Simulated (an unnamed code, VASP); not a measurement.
# Nb3Ir in VASP and in the unnamed code

Contents of POSCAR:

```
Nb3Ir
1.0
    5.1484633500      0.0000000000      0.0000000000
    0.0000000000      5.1484633500      0.0000000000
    0.0000000000      0.0000000000      5.1484633500
Nb Ir
6 2
Direct
    0.2500000000      0.0000000000      0.5000000000
    0.5000000000      0.7500000000      0.0000000000
    0.7500000000      0.0000000000      0.5000000000
    0.5000000000      0.2500000000      0.0000000000
    0.0000000000      0.5000000000      0.7500000000
    0.0000000000      0.5000000000      0.2500000000
    0.0000000000      0.0000000000      0.0000000000
    0.5000000000      0.5000000000      0.5000000000
```

The input INCAR.step1:

```
SYSTEM = Nb3Ir
  ALGO = Normal
  EDIFF = 1E-5
  ENCUT = 550
  GGA = PE
  GGA_COMPAT = .False.
  ISMEAR = -1
  LASPH = .True.
  LCHARG = .False.
  LREAL = .False.
  LWAVE = .True.
  NBANDS = 58
  NELM = 120
  PREC = Accurate
  SIGMA = 0.1
```

Contents of INCAR.step2:

```
SYSTEM = Nb3Ir
  ALGO = Normal
  EDIFF = 1E-6
  ENCUT = 550
  GGA_COMPAT = .False.
  ISIF = 2
  ISMEAR = -1
  ISTART = 1
  LASPH = .True.
  LCHARG = .True.
  LELF = .True.
  LMIXTAU = .True.
  LREAL = .False.
  LVHAR = .True.
  LWAVE = .False.
  METAGGA = R2SCAN
  NBANDS = 58
  NELM = 120
  PREC = Accurate
  SIGMA = 0.1
```

KPOINTS

```
k-points
0
Gamma
  7 7 7
  0 0 0
```

Input for the unnamed code:

```yaml
crystal:
  lattice:
    - [5.14846335, 0.0, 0.0]
    - [0.0, 5.14846335, 0.0]
    - [0.0, 0.0, 5.14846335]
  atoms:
    - { symbol: Nb, position: [0.25, 0.0, 0.5] }
    - { symbol: Nb, position: [0.5, 0.75, 0.0] }
    - { symbol: Nb, position: [0.75, 0.0, 0.5] }
    - { symbol: Nb, position: [0.5, 0.25, 0.0] }
    - { symbol: Nb, position: [0.0, 0.5, 0.75] }
    - { symbol: Nb, position: [0.0, 0.5, 0.25] }
    - { symbol: Ir, position: [0.0, 0.0, 0.0] }
    - { symbol: Ir, position: [0.5, 0.5, 0.5] }
  symmetry: { tolerance: 0.0003 }
hamiltonian:
  xc: r2scan
  pseudopotentials: { kind: paw, paw: { folder: soft_1 } }
basis:
  ecutwfc: 500
magnetization:
  spin_polarized: false
scf:
  occupations: { method: fermi_dirac, width: 0.1 }
kpoints:
  mp_grid: { grid: [7, 7, 7], shift: [0, 0, 0] }
  band_path:
    path:
      - [0.0, 0.0, 0.0]
      - [0.0, 0.5, 0.0]
      - [0.5, 0.5, 0.0]
      - [0.0, 0.0, 0.0]
      - [0.5, 0.5, 0.5]
      - [0.0, 0.5, 0.0]
      - [0.5, 0.5, 0.5]
      - [0.5, 0.5, 0.0]
    npoints: 15
output:
  forces: true
  stress: true
  eigenvalues: true
  bader: true
  populations: true
  elf: true
  write_potential: true
  write_density: true
  volumetric_format: npy
  dos:
    e_range: [-12, 8]
    de: 0.05
    projected: { site_lists: { Ir: [Ir], Nb: [Nb] } }
```

Alike in both runs: task single point; functional r2SCAN; k mesh 7 × 7 × 7; occupations fermi-dirac, width 0.1 eV; no spin polarisation.

|  | VASP | unnamed code |
| --- | --- | --- |
| version | VASP 6.6.1 | unnamed code |
| potentials or method | VASP PAW PBE potentials, release 64 (Nb_sv, Ir) | PAW plane waves |
| plane-wave cutoff (eV) | 550 | 500 |
| valence electrons in the cell | 96 | 112 |

The unnamed code gave:

| Quantity | Value |
| --- | --- |
| pressure (GPa) | 0.1 |

Problem. Which values does VASP return?

Solution. Pressure (GPa): 0.0.

VASP's potentials were made for PBE, not for r2SCAN. VASP's potentials hold 96 valence electrons a cell and the unnamed code's 112, so a difference there can come from the potentials and not from the codes.

Spin-orbit coupling is off throughout.

Run times:

|  | VASP | unnamed code |
| --- | --- | --- |
| wall time | not given | 100 s |
| run on | 1 core | 2 threads |
| processor | virtual AMD Turin | Intel Xeon Platinum 8259CL (Skylake/Cascade Lake) |
| launch command | `mpirun -np 1 vasp_std > vasp.out` | `dft run input.yaml --threads 2 --pin off --max-ram 5632MiB --backend cpu --events-out ev --progress --plain --runs-dir out` |

Each run was timed once on a shared host, so it is rough. A time includes anything else that the run computed. The unnamed code was a development build.
